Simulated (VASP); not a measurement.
# Hf2Si (C2/c) in VASP: single point with PBEsol

Aim: the single point of Hf2Si with PBEsol.

All numbers are computed with VASP 6.6.1; they aren't measurements. Logs are shortened: lines on timing, memory, paths and dates and some standing lists are left out, and cuts for length are marked.

**1. The cell of the first run**

It takes space group C2/c (No. 15, monoclinic). The conventional cell has a = 8.057 Å, b = 6.511 Å, c = 5.152 Å, α = 90.00°, β = 126.23°, γ = 90.00°. Within 3.6 Å of Hf (site symmetry 1) lie 4 Si at 2.72 to 2.83 Å and 11 Hf at 2.89 to 3.47 Å. Within 3.4 Å of Si (site symmetry 2) lie 2 Si at 2.58 Å and 8 Hf at 2.72 to 2.83 Å.

**2. Single point, PBEsol (shear of c along a, cell held: +6.0 %, then relaxed in part)**

Contents of INCAR:

```
SYSTEM = Hf2Si
PREC = Accurate ; ENCUT = 520
EDIFF = 1E-7 ; ISMEAR = 0
SIGMA = 0.1 ; LREAL = .False.
LASPH = .True. ; NELM = 80
ALGO = Fast ; ISIF = 2
LWAVE = .False. ; LCHARG = .False.
GGA = PS ; NBANDS = 60
```

Contents of KPOINTS:

```
Automatic mesh
0
Gamma
  6 6 8
  0 0 0
```

Contents of POSCAR:

```
Hf2Si
1.0
    6.5106518753      0.0000000000      0.0000000000
    0.0000000000      6.5106518753      0.0000000000
    0.3085929160      0.0000000000      5.1432152662
Hf Si
8 4
Direct
    0.1570136290      0.3430345411      0.0047996384
    0.8429863710      0.3430345411      0.4952003616
    0.8429863710      0.6569654589     -0.0047996384
    0.1570136290      0.6569654589      0.5047996384
    0.6570136290      0.8430345411      0.5047996384
    0.3429863710      0.8430345411     -0.0047996384
    0.3429863710      0.1569654589      0.4952003616
    0.6570136290      0.1569654589      0.0047996384
    0.0000000000     -0.0016082270      0.2500000000
    0.0000000000      0.0016082270      0.7500000000
    0.5000000000      0.4983917730      0.7500000000
    0.5000000000      0.5016082270      0.2500000000
```

Potentials or basis: VASP PAW PBE potentials, release 64 (Hf_pv, Si).

Command:

```sh
$ cat potpaw_PBE.64/Hf_pv/POTCAR potpaw_PBE.64/Si/POTCAR > POTCAR
$ mpirun -np 1 vasp_std > vasp.out
```

OUTCAR:

```text
SYSTEM = Hf2Si
   PREC = Accurate
   ENCUT = 520
   EDIFF = 1E-7
   ISMEAR = 0
   LREAL = .False.
   LASPH = .True.
   NELM = 80
   ISIF = 2
   GGA = PS

 ion  position               nearest neighbor table
   1  0.157  0.343  0.005-  11 2.72   9 2.74  10 2.81  12 2.83   3 2.89   7 3.07   7 3.11   2 3.15
                             4 3.29   4 3.29   2 3.42   6 3.47   6 3.47   8 3.47   8 3.47
   2  0.843  0.343  0.495-  11 2.72   9 2.74  10 2.81  12 2.83   4 2.89   8 3.07   8 3.11   1 3.15
                             3 3.29   3 3.29   1 3.42   5 3.47   5 3.47   7 3.47   7 3.47
   3  0.843  0.657  0.995-  12 2.72  10 2.74   9 2.81  11 2.83   1 2.89   5 3.07   5 3.11   4 3.15
                             2 3.29   2 3.29   4 3.42   8 3.47   8 3.47   6 3.47   6 3.47
   4  0.157  0.657  0.505-  12 2.72  10 2.74   9 2.81  11 2.83   2 2.89   6 3.07   6 3.11   3 3.15
                             1 3.29   1 3.29   3 3.42   7 3.47   7 3.47   5 3.47   5 3.47
   5  0.657  0.843  0.505-   9 2.72  11 2.74  12 2.81  10 2.83   7 2.89   3 3.07   3 3.11   6 3.15
                             8 3.29   8 3.29   6 3.42   2 3.47   2 3.47   4 3.47   4 3.47
   6  0.343  0.843  0.995-   9 2.72  11 2.74  12 2.81  10 2.83   8 2.89   4 3.07   4 3.11   5 3.15
                             7 3.29   7 3.29   5 3.42   1 3.47   1 3.47   3 3.47   3 3.47
   7  0.343  0.157  0.495-  10 2.72  12 2.74  11 2.81   9 2.83   5 2.89   1 3.07   1 3.11   8 3.15
                             6 3.29   6 3.29   8 3.42   4 3.47   4 3.47   2 3.47   2 3.47
   8  0.657  0.157  0.005-  10 2.72  12 2.74  11 2.81   9 2.83   6 2.89   2 3.07   2 3.11   7 3.15
                             5 3.29   5 3.29   7 3.42   3 3.47   3 3.47   1 3.47   1 3.47
   9  0.000  0.998  0.250-  10 2.58  10 2.58   5 2.72   6 2.72   1 2.74   2 2.74   3 2.81   4 2.81
                             7 2.83   8 2.83
  10  0.000  0.002  0.750-   9 2.58   9 2.58   7 2.72   8 2.72   3 2.74   4 2.74   1 2.81   2 2.81
                             5 2.83   6 2.83
  11  0.500  0.498  0.750-  12 2.58  12 2.58   1 2.72   2 2.72   5 2.74   6 2.74   7 2.81   8 2.81
                             3 2.83   4 2.83
  12  0.500  0.502  0.250-  11 2.58  11 2.58   3 2.72   4 2.72   7 2.74   8 2.74   5 2.81   6 2.81
                             1 2.83   2 2.83

  LATTYP: Found a simple monoclinic cell.
 ALAT       =     5.1524647366
 B/A-ratio  =     1.2635995020
 C/A-ratio  =     1.2635995020
 COS(beta)  =    -0.0598922907

  Lattice vectors:

 A1 = (   0.3085929160,   0.0000000000,   5.1432152662)
 A2 = (   0.0000000000,   6.5106518753,   0.0000000000)
 A3 = (  -6.5106518753,   0.0000000000,   0.0000000000)

Analysis of symmetry for initial positions (statically):
=====================================================================
 Subroutine PRICEL returns following result:

  LATTYP: Found a base centered monoclinic cell.
 ALAT       =     8.0571830443
 B/A-ratio  =     0.8080555995
 C/A-ratio  =     0.6394871146
 COS(beta)  =    -0.5910908137

  Lattice vectors:

 A1 = (   3.1010294797,  -3.2553259376,  -2.5716076331)
 A2 = (   3.1010294797,   3.2553259377,  -2.5716076331)
 A3 = (   0.3085929160,   0.0000000000,   5.1432152662)

   2 primitive cells build up your supercell.

 Routine SETGRP: Setting up the symmetry group for a
 simple monoclinic supercell.

 Subroutine GETGRP returns: Found  4 space group operations
 (whereof  2 operations were pure point group operations)
 out of a pool of  4 trial point group operations.

The static configuration has the point symmetry S_2 .
 The point group associated with its full space group is C_2h.

Analysis of symmetry for dynamics (positions and initial velocities):
=====================================================================
 Subroutine PRICEL returns following result:

  LATTYP: Found a base centered monoclinic cell.
 ALAT       =     8.0571830443
 B/A-ratio  =     0.8080555995
 C/A-ratio  =     0.6394871146
 COS(beta)  =    -0.5910908137

  Lattice vectors:

 A1 = (   3.1010294797,  -3.2553259376,  -2.5716076331)
 A2 = (   3.1010294797,   3.2553259377,  -2.5716076331)
 A3 = (   0.3085929160,   0.0000000000,   5.1432152662)

   2 primitive cells build up your supercell.

 Routine SETGRP: Setting up the symmetry group for a
 simple monoclinic supercell.

 Subroutine GETGRP returns: Found  4 space group operations
 (whereof  2 operations were pure point group operations)
 out of a pool of  4 trial point group operations.

The dynamic configuration has the point symmetry S_2 .
 The point group associated with its full space group is C_2h.

 Subroutine INISYM returns: Found  4 space group operations
 (whereof  2 operations are pure point group operations),
 and found     2 'primitive' translations

----------------------------------------------------------------------------------------

                                     Primitive cell

  volume of cell :     109.0068

  direct lattice vectors                    reciprocal lattice vectors
     3.101029480 -3.255325938 -2.571607633     0.153594451 -0.153594451 -0.009215667
     3.101029480  3.255325938 -2.571607633     0.153594451  0.153594451 -0.009215667
     0.308592916  0.000000000  5.143215266     0.153594451  0.000000000  0.185215238

  length of vectors
     5.179449451  5.179449451  5.152464737     0.217410762  0.217410762  0.240615751

  position of ions in fractional coordinates (direct lattice)
     0.813979088  0.500048170  0.161813267
     0.499951830  0.186020912  0.338186733
     0.186020912  0.499951830  0.838186733
     0.500048170  0.813979088  0.661813267
     0.001608227  0.998391773  0.250000000
     0.998391773  0.001608227  0.750000000

  ion indices of the primitive-cell ions
   primitive index   ion index
                 1           1
                 2           6
                 3           3
                 4           8
                 5           9
                 6          12

----------------------------------------------------------------------------------------

 KPOINTS: Automatic mesh

Automatic generation of k-mesh.
 Grid dimensions read from file:
 generate k-points for:    6    6    8

 Generating k-lattice:

  Cartesian coordinates                     Fractional coordinates (reciprocal lattice)
     0.025599075  0.000000000 -0.001535945     0.166666667  0.000000000  0.000000000
     0.000000000  0.025599075  0.000000000     0.000000000  0.166666667  0.000000000
     0.000000000  0.000000000  0.024303863     0.000000000  0.000000000  0.125000000

  Length of vectors
     0.025645112  0.025599075  0.024303863

  Shift w.r.t. Gamma in fractional coordinates (k-lattice)
     0.000000000  0.000000000  0.000000000

 Subroutine IBZKPT returns following result:
 ===========================================

 Found    104 irreducible k-points:

 Following reciprocal coordinates:
            Coordinates               Weight
  0.000000  0.000000  0.000000      1.000000
  0.166667  0.000000  0.000000      2.000000
  0.333333  0.000000  0.000000      2.000000
  0.500000  0.000000  0.000000      1.000000
  0.000000  0.166667  0.000000      2.000000
  0.166667  0.166667  0.000000      4.000000
[... 16 lines left out ...]
  0.000000  0.166667  0.125000      4.000000
  0.166667  0.166667  0.125000      4.000000
 [... further k-points ...]
   k-points           NKPTS =    104   k-points in BZ     NKDIM =    104   number of bands    NBANDS=     60
   number of dos      NEDOS =    301   number of ions     NIONS =     12
   total plane-waves  NPLWV =  92160
   dimension x,y,z NGX =    48 NGY =   48 NGZ =   40
   dimension x,y,z NGXF=    96 NGYF=   96 NGZF=   80
   ions per type =               8   4
   NGX,Y,Z   is equivalent  to a cutoff of  12.26, 12.26, 12.91 a.u.
   NGXF,Y,Z  is equivalent  to a cutoff of  24.51, 24.51, 25.81 a.u.
 SYSTEM =  Hf2Si
   PREC   = accura    normal or accurate (medium, high low for compatibility)
   ISTART =      0    job   : 0-new  1-cont  2-samecut
   ICHARG =      2    charge: 1-file 2-atom 10-const
   ISPIN  =      1    spin polarized calculation?
   LNONCOLLINEAR =      F non collinear calculations
   LSORBIT =      F    spin-orbit coupling
   LASPH  =      T    aspherical Exc in radial PAW
   ENCUT  =  520.0 eV  38.22 Ry    6.18 a.u.  12.11 12.11  9.58*2*pi/ulx,y,z
   NELM   =     80;   NELMIN=  2; NELMDL= -5     # of ELM steps
   EDIFF  = 0.1E-06   stopping-criterion for ELM
   LREAL  =      F    real-space projection
   EDIFFG = 0.1E-05   stopping-criterion for IOM
   NSW    =      0    number of steps for IOM
   IBRION =     -1    ionic relax: 0-MD 1-quasi-New 2-CG
   NFREE  =      0    steps in history (QN), initial steepest desc. (CG)
   ISIF   =      2    stress and relaxation
   ISYM   =      2    0-nonsym 1-usesym 2-fastsym
   POTIM  = 0.5000    time-step for ionic-motion
   TEBEG  =    0.0;   TEEND  =   0.0 temperature during run
   PSTRESS=    0.0 pullay stress
   NELECT =      96.0000    total number of electrons
   NUPDOWN=      -1.0000    fix difference up-down
   EMIN   =  10.00;   EMAX   =-10.00  energy-range for DOS
   EFERMI =   0.00;   METHOD = LEGACY
   ISMEAR =     0;   SIGMA  =   0.10  broadening in eV -4-tet -1-fermi 0-gaus
   EFERMI_NEDOS =   21; number of points for ismear=-14 and -15
   IALGO  =     68    algorithm
   IMIX   =      4    mixing-type and parameters
     AMIX     =   0.40;   BMIX     =  1.00
     AMIX_MAG =   1.60;   BMIX_MAG =  1.00
  volume/ion in A,a.u.               =      18.17       122.60
  Fermi-wavevector in a.u.,A,eV,Ry     =   1.245482  2.353619 21.105694  1.551225
  Thomas-Fermi vector in A             =   2.379702
   LORBIT       =      0    0 simple, 1 ext, 2 COOP (PROOUT), +10 PAW based schemes
   GGA     = PS    functional components
   LHFCALC =     F    Hartree Fock is set to
   AEXX    =    0.0000 exact exchange contribution
   IVDW    =     0    specifies the selected vdW correction
   LEPSILON=     F    determine dielectric tensor
   LRPA    =     F    only Hartree local field effects (RPA)
 non-spin polarized calculation
 RMM-DIIS sequential band-by-band and
 Gauss-broadening in eV      SIGMA  =   0.10
  energy-cutoff  :      520.00
  volume of cell :      218.01
 maximum number of plane-waves:      5902
   NGX = 25   NGY = 25   NGZ = 19

 number of electron      96.0000015 magnetization

 Free energy of the ion-electron system (eV)
  ---------------------------------------------------
  ext. energy  EPLUGINS =         0.00000000
  ---------------------------------------------------
  free energy    TOTEN  =      -116.29584857 eV

  energy without entropy =     -116.26953161  energy(sigma->0) =     -116.28269009

 E-fermi :   6.1084     XC(G=0): -11.7230

 val. band max:        6.1081469944   @ k =   0.5000   0.0000   0.3750
 cond. band min:       6.1122558153   @ k =   0.1667   0.0000   0.2500
 fundamental gap:      0.0041088209
 Fermi energy:         6.1083751563

 k-point     1 :       0.0000    0.0000    0.0000
  band No.  band energies     occupation
      1     -24.2095      2.00000
      2     -24.1194      2.00000
      3     -24.1170      2.00000
      4     -24.1041      2.00000
      5     -24.0761      2.00000
      6     -23.9918      2.00000
[... 52 lines left out ...]
     59       8.7054      0.00000
     60       8.8561      0.00000

 k-point     2 :       0.1667    0.0000    0.0000
  band No.  band energies     occupation
      1     -24.1985      2.00000
      2     -24.1245      2.00000
      3     -24.1134      2.00000
      4     -24.1100      2.00000
      5     -24.0682      2.00000
      6     -23.9918      2.00000
[... 1375 lines left out ...]
     59       8.7513      0.00000
     60       9.0775      0.00000

 k-point    24 :       0.1667    0.1667    0.1250
  band No.  band energies     occupation
      1     -24.1758      2.00000
      2     -24.1492      2.00000
      3     -24.1338      2.00000
      4     -24.1187      2.00000
      5     -24.0584      2.00000
      6     -24.0243      2.00000
[... 52 lines left out ...]
     59       8.9153      0.00000
     60       9.0533      0.00000

 [... further k-points ...]

------------------------ aborting loop because EDIFF is reached ----------------------------------------

  FORCE on cell =-STRESS in cart. coord.  units (eV):
  Direction    XX          YY          ZZ          XY          YZ          ZX
  --------------------------------------------------------------------------------------
  -------------------------------------------------------------------------------------
  Total        0.2730299      0.1870257      0.6897820      0.0000000      0.0000000    -10.2718341
  in kB        2.0064905      1.3744475      5.0691928      0.0000000      0.0000000    -75.4874798
  external PRESSURE =       2.8167103 kB  Pullay stress =       0.0000000 kB

 VOLUME and BASIS-vectors are now :
 -----------------------------------------------------------------------------
  energy-cutoff  :      520.00
  volume of cell :      218.01
      direct lattice vectors                 reciprocal lattice vectors
     6.510651875  0.000000000  0.000000000     0.153594451  0.000000000 -0.009215667
     0.000000000  6.510651875  0.000000000     0.000000000  0.153594451  0.000000000
     0.308592916  0.000000000  5.143215266     0.000000000  0.000000000  0.194430905

 POSITION                                       TOTAL-FORCE (eV/Angst)
 -----------------------------------------------------------------------------------
      1.02374      2.23338      0.02469        -0.006921      0.006598      0.001800
      5.64121      2.23338      2.54692         0.006921      0.006598     -0.001800
      5.79550      4.27727      5.11853         0.006921     -0.006598     -0.001800
      1.17804      4.27727      2.59629        -0.006921     -0.006598      0.001800
      4.43336      5.48870      2.59629        -0.006921      0.006598      0.001800
      2.54018      5.48870      5.11853         0.006921      0.006598     -0.001800
      2.38588      1.02195      2.54692         0.006921     -0.006598     -0.001800
      4.27907      1.02195      0.02469        -0.006921     -0.006598      0.001800
      0.07715      6.50018      1.28580         0.000000     -0.001452      0.000000
      0.23144      0.01047      3.85741         0.000000      0.001452     -0.000000
      3.48677      3.24486      3.85741         0.000000     -0.001452     -0.000000
      3.33247      3.26580      1.28580         0.000000      0.001452     -0.000000
 -----------------------------------------------------------------------------------
    total drift:                                0.000000      0.000000     -0.000000

  FREE ENERGIE OF THE ION-ELECTRON SYSTEM (eV)
  ---------------------------------------------------
  free  energy   TOTEN  =      -116.2958485725 eV

  energy  without entropy=     -116.2695316111  energy(sigma->0) =     -116.28269009
```

It took 21 min on 1 thread of AMD EPYC 7R13 (Zen 3), shared host; peak memory 0.93 GiB.

Results:

```
Free energy            : -116.2958 eV
Pressure               : 0.3 GPa
Largest force          : 0.010 eV/Å
Band gap on the k mesh : zero (bands 48 and 49 overlap by 0.65 eV)
```

Forces in eV/Å, atoms in the order of the input:
```
Hf  -0.007  0.007  0.002
Hf   0.007  0.007 -0.002
Hf   0.007 -0.007 -0.002
Hf  -0.007 -0.007  0.002
Hf  -0.007  0.007  0.002
Hf   0.007  0.007 -0.002
Hf   0.007 -0.007 -0.002
Hf  -0.007 -0.007  0.002
Si   0.000 -0.001  0.000
Si   0.000  0.001  0.000
Si   0.000 -0.001  0.000
Si   0.000  0.001  0.000
```

Stress tensor (GPa, compression positive):
```
 0.20  0.00 -7.55
 0.00  0.14  0.00
-7.55  0.00  0.51
```

Caveat: the cell differs from its parent crystal (shear of c along a, cell held: +6.0 %, then relaxed in part); the PAW data sets were made with another functional, which shifts forces and pressure a little; spin-orbit coupling is left out, which moves the levels of the heavy elements.
